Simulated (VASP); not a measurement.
# MoS2 (Fm-3m) in VASP: further runs

Runs on MoS2. Level: PBE+U. Tasks: single point.

Program: VASP 6.6.1. These are calculated values, not measurements. Logs are shortened: lines on timing, memory, paths and dates and some standing lists are left out, and cuts for length are marked.

## (1) The cell of the first run

It takes space group Fm-3m (No. 225, cubic). The conventional cell has a = 5.992 Å, b = 5.992 Å, c = 5.992 Å, α = 90.00°, β = 90.00°, γ = 90.00°. Mo (site symmetry m-3m) has 8 S at 2.59 Å within 3.4 Å. Within 3.4 Å of S (site symmetry -43m) lie 4 Mo at 2.59 Å and 6 S at 3.00 Å.

## (2) Single point, PBE+U, collinear spin

INCAR

```
PREC     = Accurate       # precision mode
ENCUT    = 500            # plane-wave cutoff, eV
EDIFF    = 1E-6           # SCF threshold, eV
ISMEAR   = 0              # smearing method
SIGMA    = 0.05           # smearing width, eV
LREAL    = False          # projectors in reciprocal space
LASPH    = True           # aspherical terms in the spheres
NELM     = 200            # most SCF steps
ALGO     = Normal         # electronic algorithm
ISIF     = 2              # what is computed and relaxed
LWAVE    = False          # write WAVECAR
LCHARG   = False          # write CHGCAR
ISPIN    = 2              # spin polarisation
MAGMOM   = 1.87 -0.12 -0.12 # initial moments
LORBIT   = 11             # projections on sites
LMAXMIX  = 4              # l up to which the mixer works
LDAU     = True           # DFT+U
LDAUTYPE = 1            
LDAUL    = 2 -1           # shell
LDAUU    = 5 0            # U, eV
LDAUJ    = 0.7 0        
LDAUPRINT= 1            
GGA      = PE             # functional
NBANDS   = 24             # bands
GGA_COMPAT= False
```

KPOINTS

```
regular mesh
0
Gamma
  6 6 6
```

POSCAR

```
MoS2
1.0
    0.0000000000      2.9959514200      2.9959514200
    2.9959514200      0.0000000000      2.9959514200
    2.9959514200      2.9959514200      0.0000000000
Mo S
1 2
Direct
    0.0000000000      0.0000000000      0.0000000000
    0.2500000000      0.2500000000      0.2500000000
    0.7500000000      0.7500000000      0.7500000000
```

Potentials or basis: VASP PAW PBE potentials, release 64 (Mo_sv, S).

Launch:

```console
$ cat potpaw_PBE.64/Mo_sv/POTCAR potpaw_PBE.64/S/POTCAR > POTCAR
$ mpirun -np 1 vasp_std > vasp.out
```

OUTCAR:

```text
PREC = Accurate
   ENCUT = 500
   EDIFF = 1E-6
   ISMEAR = 0
   LREAL = False
   LASPH = True
   NELM = 200
   ISIF = 2
   ISPIN = 2
   LORBIT = 11
   GGA = PE

 ion  position               nearest neighbor table
   1  0.000  0.000  0.000-   3 2.59   3 2.59   3 2.59   2 2.59   2 2.59   2 2.59   3 2.59   2 2.59

   2  0.250  0.250  0.250-   1 2.59   1 2.59   1 2.59   1 2.59
   3  0.750  0.750  0.750-   1 2.59   1 2.59   1 2.59   1 2.59

  LATTYP: Found a face centered cubic cell.
 ALAT       =     5.9919028400

  Lattice vectors:

 A1 = (   0.0000000000,   2.9959514200,   2.9959514200)
 A2 = (   2.9959514200,   0.0000000000,   2.9959514200)
 A3 = (   2.9959514200,   2.9959514200,   0.0000000000)

Analysis of symmetry for initial positions (statically):
=====================================================================
 Subroutine PRICEL returns:
 Original cell was already a primitive cell.

 Routine SETGRP: Setting up the symmetry group for a
 face centered cubic supercell.

 Subroutine GETGRP returns: Found 48 space group operations
 (whereof 48 operations were pure point group operations)
 out of a pool of 48 trial point group operations.

The static configuration has the point symmetry O_h .

Analysis of symmetry for dynamics (positions and initial velocities):
=====================================================================
 Subroutine PRICEL returns:
 Original cell was already a primitive cell.

 Routine SETGRP: Setting up the symmetry group for a
 face centered cubic supercell.

 Subroutine GETGRP returns: Found 48 space group operations
 (whereof 48 operations were pure point group operations)
 out of a pool of 48 trial point group operations.

The dynamic configuration has the point symmetry O_h .

Analysis of structural, dynamic, and magnetic symmetry:
=====================================================================
 Subroutine PRICEL returns:
 Original cell was already a primitive cell.

 Routine SETGRP: Setting up the symmetry group for a
 face centered cubic supercell.

 Subroutine GETGRP returns: Found 48 space group operations
 (whereof 48 operations were pure point group operations)
 out of a pool of 48 trial point group operations.

The overall configuration has the point symmetry O_h .

 Subroutine INISYM returns: Found 48 space group operations
 (whereof 48 operations are pure point group operations),
 and found     1 'primitive' translations

----------------------------------------------------------------------------------------

                                     Primitive cell

  volume of cell :      53.7817

  direct lattice vectors                    reciprocal lattice vectors
     0.000000000  2.995951420  2.995951420    -0.166891892  0.166891892  0.166891892
     2.995951420  0.000000000  2.995951420     0.166891892 -0.166891892  0.166891892
     2.995951420  2.995951420  0.000000000     0.166891892  0.166891892 -0.166891892

  length of vectors
     4.236915130  4.236915130  4.236915130     0.289065236  0.289065236  0.289065236

  position of ions in fractional coordinates (direct lattice)
     0.000000000  0.000000000  0.000000000
     0.250000000  0.250000000  0.250000000
     0.750000000  0.750000000  0.750000000

  ion indices of the primitive-cell ions
   primitive index   ion index
                 1           1
                 2           2
                 3           3

----------------------------------------------------------------------------------------

 KPOINTS: regular mesh

[... 68 lines left out ...]
   PSTRESS=    0.0 pullay stress
   NELECT =      26.0000    total number of electrons
   NUPDOWN=      -1.0000    fix difference up-down
   EMIN   =  10.00;   EMAX   =-10.00  energy-range for DOS
   EFERMI =   0.00;   METHOD = LEGACY
   ISMEAR =     0;   SIGMA  =   0.05  broadening in eV -4-tet -1-fermi 0-gaus
   EFERMI_NEDOS =   21; number of points for ismear=-14 and -15
   IALGO  =     38    algorithm
   IMIX   =      4    mixing-type and parameters
     AMIX     =   0.40;   BMIX     =  1.00
     AMIX_MAG =   1.60;   BMIX_MAG =  1.00
  volume/ion in A,a.u.               =      17.93       120.98
  Fermi-wavevector in a.u.,A,eV,Ry     =   1.284856  2.428026 22.461251  1.650855
  Thomas-Fermi vector in A             =   2.417025
   LORBIT       =     11    0 simple, 1 ext, 2 COOP (PROOUT), +10 PAW based schemes
 LDA+U is selected, type is set to LDAUTYPE =  1
   angular momentum for each species LDAUL =     2   -1
   U (eV)           for each species LDAUU =   5.0  0.0
   J (eV)           for each species LDAUJ =   0.7  0.0
   GGA     = PE    functional components
   LHFCALC =     F    Hartree Fock is set to
   AEXX    =    0.0000 exact exchange contribution
   IVDW    =     0    specifies the selected vdW correction
   LEPSILON=     F    determine dielectric tensor
   LRPA    =     F    only Hartree local field effects (RPA)
 spin polarized calculation
 Gauss-broadening in eV      SIGMA  =   0.05
  energy-cutoff  :      500.00
  volume of cell :       53.78
 maximum number of plane-waves:      1380
   NGX = 15   NGY = 15   NGZ = 15

atom =   1  type =  1  l = 2

 onsite density matrix

spin component  1

  0.3670 -0.0000  0.0000 -0.0000 -0.0000
 -0.0000  0.3670 -0.0000  0.0000  0.0000
  0.0000 -0.0000  0.8457 -0.0000 -0.0000
 -0.0000  0.0000 -0.0000  0.3670  0.0000
 -0.0000  0.0000 -0.0000  0.0000  0.8457

spin component  2

  0.2693 -0.0000  0.0000 -0.0000  0.0000
 -0.0000  0.2693  0.0000  0.0000  0.0000
  0.0000  0.0000  0.0371 -0.0000 -0.0000
 -0.0000  0.0000 -0.0000  0.2693 -0.0000
  0.0000  0.0000 -0.0000 -0.0000  0.0371

 occupancies and eigenvectors

  o =  0.0371  v =  0.0000  0.0000  0.0000  0.0000  0.0000  0.0000 -0.0000  0.0892 -0.0000  0.9960      0.0000  0.0000  0.0000  0.0000  0.0000  0.0000  0.0000  0.0000  0.0000  0.0000
  o =  0.0371  v =  0.0000  0.0000  0.0000  0.0000  0.0000  0.0000 -0.0000  0.9960  0.0000 -0.0892      0.0000  0.0000  0.0000  0.0000  0.0000  0.0000  0.0000  0.0000  0.0000  0.0000
  o =  0.2693  v =  0.0000  0.0000  0.0000  0.0000  0.0000  1.0000  0.0000  0.0000  0.0000  0.0000      0.0000  0.0000  0.0000  0.0000  0.0000  0.0000  0.0000  0.0000  0.0000  0.0000
  o =  0.2693  v =  0.0000  0.0000  0.0000  0.0000  0.0000  0.0000 -0.0755 -0.0000 -0.9971 -0.0000      0.0000  0.0000  0.0000  0.0000  0.0000  0.0000  0.0000  0.0000  0.0000  0.0000
  o =  0.2693  v =  0.0000  0.0000  0.0000  0.0000  0.0000  0.0000  0.9971  0.0000 -0.0755  0.0000      0.0000  0.0000  0.0000  0.0000  0.0000  0.0000  0.0000  0.0000  0.0000  0.0000
  o =  0.3670  v =  0.0000  0.7304  0.0000  0.6830 -0.0000  0.0000  0.0000  0.0000  0.0000  0.0000      0.0000  0.0000  0.0000  0.0000  0.0000  0.0000  0.0000  0.0000  0.0000  0.0000
  o =  0.3670  v =  0.0000 -0.6830  0.0000  0.7304  0.0000  0.0000  0.0000  0.0000  0.0000  0.0000      0.0000  0.0000  0.0000  0.0000  0.0000  0.0000  0.0000  0.0000  0.0000  0.0000
  o =  0.3670  v =  1.0000  0.0000  0.0000  0.0000  0.0000  0.0000  0.0000  0.0000  0.0000  0.0000      0.0000  0.0000  0.0000  0.0000  0.0000  0.0000  0.0000  0.0000  0.0000  0.0000
  o =  0.8457  v =  0.0000 -0.0000  0.9984 -0.0000 -0.0566  0.0000  0.0000  0.0000  0.0000  0.0000      0.0000  0.0000  0.0000  0.0000  0.0000  0.0000  0.0000  0.0000  0.0000  0.0000
  o =  0.8457  v =  0.0000  0.0000  0.0566  0.0000  0.9984  0.0000  0.0000  0.0000  0.0000  0.0000      0.0000  0.0000  0.0000  0.0000  0.0000  0.0000  0.0000  0.0000  0.0000  0.0000

 number of electron      26.0000002 magnetization       1.9765229

 Free energy of the ion-electron system (eV)
  ---------------------------------------------------
  ext. energy  EPLUGINS =         0.00000000
  ---------------------------------------------------
  free energy    TOTEN  =       -16.20110804 eV

  energy without entropy =      -16.20086372  energy(sigma->0) =      -16.20098588

 E-fermi :   8.6708     XC(G=0): -10.8553

 val. band max:        8.6325518924   @ k =   0.5000   0.5000   0.0000
 cond. band min:       8.7069816512   @ k =   0.5000   0.5000   0.0000
 fundamental gap:      0.0744297587
 Fermi energy:         8.6708420733

 spin component 1

 k-point     1 :       0.0000    0.0000    0.0000
  band No.  band energies     occupation
      1     -54.7478      1.00000
      2     -28.8421      1.00000
      3     -28.8420      1.00000
      4     -28.8420      1.00000
      5      -7.1084      1.00000
      6      -2.8710      1.00000
[... 421 lines left out ...]
     23      19.3584      0.00000
     24      20.9852      0.00000
 Fermi energy:         8.6708420733

 spin component 2

 k-point     1 :       0.0000    0.0000    0.0000
  band No.  band energies     occupation
      1     -53.4819      1.00000
      2     -27.4350      1.00000
      3     -27.4350      1.00000
      4     -27.4350      1.00000
      5      -7.1151      1.00000
      6      -3.0026      1.00000
[... 421 lines left out ...]
     23      19.5155      0.00000
     24      21.4288      0.00000

------------------------ aborting loop because EDIFF is reached ----------------------------------------

  FORCE on cell =-STRESS in cart. coord.  units (eV):
  Direction    XX          YY          ZZ          XY          YZ          ZX
  --------------------------------------------------------------------------------------
  -------------------------------------------------------------------------------------
  Total        1.3071774      1.3071774      1.3071774     -0.0000000      0.0000000     -0.0000000
  in kB       38.9413320     38.9413320     38.9413320     -0.0000000      0.0000000     -0.0000000
  external PRESSURE =      38.9413320 kB  Pullay stress =       0.0000000 kB

 VOLUME and BASIS-vectors are now :
 -----------------------------------------------------------------------------
  energy-cutoff  :      500.00
  volume of cell :       53.78
      direct lattice vectors                 reciprocal lattice vectors
     0.000000000  2.995951420  2.995951420    -0.166891892  0.166891892  0.166891892
     2.995951420  0.000000000  2.995951420     0.166891892 -0.166891892  0.166891892
     2.995951420  2.995951420  0.000000000     0.166891892  0.166891892 -0.166891892

 POSITION                                       TOTAL-FORCE (eV/Angst)
 -----------------------------------------------------------------------------------
      0.00000      0.00000      0.00000        -0.000000     -0.000000     -0.000000
      1.49798      1.49798      1.49798        -0.000000     -0.000000     -0.000000
      4.49393      4.49393      4.49393         0.000000      0.000000      0.000000
 -----------------------------------------------------------------------------------
    total drift:                                0.000000     -0.000000      0.000000

  FREE ENERGIE OF THE ION-ELECTRON SYSTEM (eV)
  ---------------------------------------------------
  free  energy   TOTEN  =       -16.2011080388 eV

  energy  without entropy=      -16.2008637236  energy(sigma->0) =      -16.20098588

 total charge

# of ion       s       p       d       tot
------------------------------------------
    1        2.253   6.152   3.634  12.039
    2        1.353   2.378   0.000   3.731
    3        1.353   2.378   0.000   3.731
--------------------------------------------------
tot          4.960  10.908   3.634  19.502

 magnetization (x)

# of ion       s       p       d       tot
------------------------------------------
    1        0.035   0.032   1.897   1.964
    2       -0.005  -0.083   0.000  -0.087
    3       -0.005  -0.083   0.000  -0.087
--------------------------------------------------
tot          0.026  -0.134   1.897   1.789
```

It took 34 s on 1 thread of Intel Xeon (Emerald Rapids), shared host; peak memory 0.21 GiB.

What came out:

* Free energy: -16.2011 eV
* Pressure: 3.9 GPa
* Band gap on the k mesh: zero (filled and empty bands overlap)
* Net moment: 1.98 μB per cell
* Site moments: Mo +1.96; S -0.09 μB
* Valence electrons inside the program's atomic spheres: Mo 12.04; S 3.73

Levels at points of the mesh, in eV from the Fermi level:
Spin up:
```csv
k point,band 10,band 11,band 12,band 13,band 14,band 15,band 16,band 17,band 18,band 19
"(0.00, 0.00, 0.00)",-4.52,-4.52,-1.38,-1.38,-1.38,2.69,2.69,2.69,3.87,3.87
"(0.50, 0.00, 0.00)",-3.78,-3.71,-3.71,-3.62,-3.62,0.12,2.07,2.07,5.92,7.21
"(0.50, 0.50, 0.00)",-3.97,-3.74,-3.42,-3.42,0.04,0.18,2.20,2.20,3.55,6.42
```
Spin down:
| k point | band 10 | band 11 | band 12 | band 13 | band 14 | band 15 |
| --- | --- | --- | --- | --- | --- | --- |
| (0.00, 0.00, 0.00) | -1.44 | -1.44 | -1.44 | 0.34 | 0.34 | 3.41 |
| (0.50, 0.00, 0.00) | -3.80 | -3.70 | -3.70 | 0.42 | 0.42 | 1.03 |
| (0.50, 0.50, 0.00) | -2.89 | -2.89 | -0.08 | -0.04 | 1.15 | 1.74 |

Eigenvalues of the final occupation matrices:
```
    site  spin  trace               eigenvalues
site 1 d     1   2.79  0.37 0.37 0.37 0.85 0.85
site 1 d     2   0.88  0.04 0.04 0.27 0.27 0.27
```

Caveat: the cell stands under pressure.

## (3) Single point, PBE+U, collinear spin

INCAR

```
SYSTEM = MoS2
ALGO = Normal
EDIFF = 1E-6
ENCUT = 500
GGA = PE
GGA_COMPAT = .False.
ISIF = 2
ISMEAR = 0
ISPIN = 2
LASPH = .True.
LCHARG = .True.
LDAU = .True.
LDAUJ = 0.7 0
LDAUL = 2 -1
LDAUPRINT = 1
LDAUTYPE = 1
LDAUU = 5 0
LELF = .True.
LMAXMIX = 4
LORBIT = 11
LREAL = .False.
LVHAR = .True.
LWAVE = .False.
MAGMOM = 1.87 -0.12 -0.12
NBANDS = 24
NELM = 200
PREC = Accurate
SIGMA = 0.05
```

KPOINTS

```
k-points
0
Gamma
  6 6 6
  0 0 0
```

POSCAR is that of step 2.

Potentials or basis: VASP PAW PBE potentials, release 64 (Mo_sv, S).

Launch:

```console
$ cat potpaw_PBE.64/Mo_sv/POTCAR potpaw_PBE.64/S/POTCAR > POTCAR
$ mpirun -np 1 vasp_std > vasp.out
```

Wall time 38 s (1 thread of Intel Xeon 8481C, shared host); peak memory 0.21 GiB.

The run converged. Its results:

- Free energy: -16.2011 eV
- Pressure: 3.9 GPa
- Band gap on the k mesh: zero (filled and empty bands overlap)
- Net moment: 1.98 μB per cell
- Site moments: Mo +1.96; S -0.09 μB
- Valence electrons inside the program's atomic spheres: Mo 12.04; S 3.73

Levels at points of the mesh, in eV from the Fermi level:
Spin up:
```tsv
k point	band 11	band 12	band 13	band 14	band 15	band 16	band 17	band 18
(0.00, 0.00, 0.00)	-4.52	-1.38	-1.38	-1.38	2.69	2.69	2.69	3.87
(0.50, 0.00, 0.00)	-3.71	-3.71	-3.62	-3.62	0.12	2.07	2.07	5.92
(0.50, 0.50, 0.00)	-3.74	-3.42	-3.42	0.04	0.18	2.20	2.20	3.55
```
Spin down:
| k point | band 9 | band 10 | band 11 | band 12 | band 13 | band 14 | band 15 | band 16 |
| --- | --- | --- | --- | --- | --- | --- | --- | --- |
| (0.00, 0.00, 0.00) | -6.35 | -1.44 | -1.44 | -1.44 | 0.34 | 0.34 | 3.41 | 3.41 |
| (0.50, 0.00, 0.00) | -4.41 | -3.80 | -3.70 | -3.70 | 0.42 | 0.42 | 1.03 | 3.80 |
| (0.50, 0.50, 0.00) | -5.70 | -2.89 | -2.89 | -0.08 | -0.04 | 1.15 | 1.74 | 2.57 |

Eigenvalues of the final occupation matrices:
| site | spin | trace | eigenvalues |
| --- | --- | --- | --- |
| site 1 d | 1 | 2.79 | 0.37 0.37 0.37 0.85 0.85 |
| site 1 d | 2 | 0.88 | 0.04 0.04 0.27 0.27 0.27 |

Caveat: the cell stands under pressure.

## (4) Single point, PBE+U, collinear spin

INCAR

```
  PREC = Accurate
  ENCUT = 500
  EDIFF = 1E-6
  ISMEAR = 0
  SIGMA = 0.05
  LREAL = F
  LASPH = T
  NELM = 200
  ALGO = Normal
  ISIF = 2
  LWAVE = F
  LCHARG = T
  ISPIN = 2
  MAGMOM = 2 0 0
  LORBIT = 11
  LMAXMIX = 4
  LDAU = T
  LDAUTYPE = 1
  LDAUL = 2 -1
  LDAUU = 5 0
  LDAUJ = 0.7 0
  LDAUPRINT = 1
  GGA = PE
  LELF = T
  LVHAR = T
  NBANDS = 24
  GGA_COMPAT = F
```

KPOINTS

```
Automatic mesh
0
Gamma
  6 6 6
```

POSCAR is that of step 3.

Launch:

```console
$ cat potpaw_PBE.64/Mo_sv/POTCAR potpaw_PBE.64/S/POTCAR > POTCAR
$ mpirun -np 1 vasp_std > vasp.out
```

It took 37 s on 1 thread of Intel Xeon 8481C, shared host; peak memory 0.21 GiB.

The run converged. Its results:

| Property | Result |
| --- | --- |
| Free energy | -16.2011 eV |
| Pressure | 3.9 GPa |
| Band gap on the k mesh | zero (filled and empty bands overlap) |
| Net moment | 1.98 μB per cell |
| Site moments | Mo +1.96; S -0.09 μB |
| Valence electrons inside the program's atomic spheres | Mo 12.04; S 3.73 |

Levels at points of the mesh, in eV from the Fermi level:
Spin up:
```
           k point  band 12  band 13  band 14  band 15  band 16  band 17
(0.00, 0.00, 0.00)    -1.38    -1.38    -1.38     2.69     2.69     2.69
(0.50, 0.00, 0.00)    -3.71    -3.62    -3.62     0.12     2.07     2.07
(0.50, 0.50, 0.00)    -3.42    -3.42     0.04     0.18     2.20     2.20
```
Spin down:
```
           k point  band 9  band 10  band 11  band 12  band 13  band 14  band 15  band 16
(0.00, 0.00, 0.00)   -6.35    -1.44    -1.44    -1.44     0.34     0.34     3.41     3.41
(0.50, 0.00, 0.00)   -4.41    -3.80    -3.70    -3.70     0.42     0.42     1.03     3.80
(0.50, 0.50, 0.00)   -5.70    -2.89    -2.89    -0.08    -0.04     1.15     1.74     2.57
```

Eigenvalues of the final occupation matrices:
```csv
site,spin,trace,eigenvalues
site 1 d,1,2.79,0.37 0.37 0.37 0.85 0.85
site 1 d,2,0.88,0.04 0.04 0.27 0.27 0.27
```

Caveat: the cell stands under pressure.

The gap in the log of VASP goes by the Fermi energy; the results here count the filled bands.